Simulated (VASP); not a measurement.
A run of VASP 6.6.1 is set up as follows.

File INCAR:

```
PREC = Accurate ; ENCUT = 520
EDIFF = 1E-6 ; ISMEAR = -1
SIGMA = 0.03 ; LREAL = False
LASPH = True ; NELM = 60
ALGO = Normal ; ISIF = 2
LWAVE = False ; LCHARG = True
GGA = PE ; LELF = True
LVHAR = True ; NBANDS = 12
```

KPOINTS

```
Automatic mesh
0
Gamma
  13 13 13
```

The input POSCAR:

```
Sc
1.0
    0.0000000000      2.3097180993      2.3097180993
    2.3097180993      0.0000000000      2.3097180993
    2.3097180993      2.3097180993      0.0000000000
Sc
1
Direct
    0.0000000000      0.0000000000      0.0000000000
```

Potentials or basis: VASP PAW PBE potentials, release 64 (Sc_sv).

Launch:

```sh
$ cat potpaw_PBE.64/Sc_sv/POTCAR > POTCAR
$ mpirun -np 1 vasp_std > vasp.out
```

Q: What does it give for the pressure?

A: 0.0 GPa.

The PBE single point behind this took 6.5 s on one MPI rank of Intel Xeon 6975P-C (Granite Rapids). The host was shared, so the time is rough.
